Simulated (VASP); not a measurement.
Wanted: the native input for a VASP 6.6.1 run.

```yaml
Task: relaxation of cell and atoms
Functional: PBE
Potentials_or_basis: VASP PAW PBE potentials, release 64 (La, Y_sv, F_h)
Cutoff: 1350 eV
k_mesh: 4 × 4 × 4
Occupations: gaussian, width 0.1 eV
Spin: no spin polarisation
Dipole_correction: no
Further_INCAR_settings: ALGO = Normal; EDIFF = 1e-07; IBRION = 2; EDIFFG = -0.04; NSW = 90; ISIF = 3
```

The structure of LaY4F lies in POSCAR:

```
LaY4F
1.0
    0.0000000000      4.0437221000      4.0437221000
    4.0437221000      0.0000000000      4.0437221000
    4.0437221000      4.0437221000      0.0000000000
La Y F
1 4 1
Direct
    0.0000000000      0.0000000000      0.0000000000
    0.8769740200      0.3743419900      0.3743419900
    0.3743419900      0.3743419900      0.3743419900
    0.3743419900      0.8769740200      0.3743419900
    0.3743419900      0.3743419900      0.8769740200
    0.7500000000      0.7500000000      0.7500000000
```

The cell was generated, and may not be a known phase.

One way to write it, as run:

INCAR

```
SYSTEM = LaY4F
PREC     = Accurate       ! precision mode
ENCUT    = 1350           ! plane-wave cutoff, eV
EDIFF    = 1E-7           ! SCF threshold, eV
ISMEAR   = 0              ! smearing method
SIGMA    = 0.1            ! smearing width, eV
LREAL    = .FALSE.        ! projectors in reciprocal space
LASPH    = .TRUE.         ! aspherical terms in the spheres
NELM     = 200            ! most SCF steps
ALGO     = Normal         ! electronic algorithm
ISIF     = 3              ! what is computed and relaxed
LWAVE    = .FALSE.        ! write WAVECAR
LCHARG   = .FALSE.        ! write CHGCAR
GGA      = PE             ! functional
IBRION   = 2              ! ionic algorithm
NSW      = 90             ! ionic steps
EDIFFG   = -0.04          ! ionic threshold
GGA_COMPAT= .FALSE.      
NELMIN   = 4            
LMAXMIX  = 6              ! l up to which the mixer works
```

KPOINTS

```
Automatic mesh
0
G
  4 4 4
  0 0 0
```

Potentials or basis: VASP PAW PBE potentials, release 64 (La, Y_sv, F_h).

The run is started by

```console
$ cat potpaw_PBE.64/La/POTCAR potpaw_PBE.64/Y_sv/POTCAR potpaw_PBE.64/F_h/POTCAR > POTCAR
$ mpirun -np 1 vasp_std > vasp.out
```

It gave:

```json
{"Relaxed volume": "34.59 Å³/atom", "Relaxed cell": "a = 6.646 Å, b = 6.646 Å, c = 6.646 Å, α = 60.00°, β = 60.00°, γ = 60.00°", "Space group after relaxing (to 0.1 Å)": "F-43m (No. 216)", "Energy gained by relaxing": "614.8 meV/atom", "Ionic steps": "7", "Pressure after relaxing": "0.2 GPa", "Band gap on the k mesh": "zero (bands 31 and 32 overlap by 0.18 eV)"}
```

Caveat: the volume moved by over 15 % at a fixed basis, so the end points are rough; spin-orbit coupling is left out, which moves the levels of the heavy elements.

Run time: 31 min on 1 thread of Intel(R) Xeon(R) Platinum 8488C (Sapphire Rapids), on a shared host, peak memory 0.91 GiB.
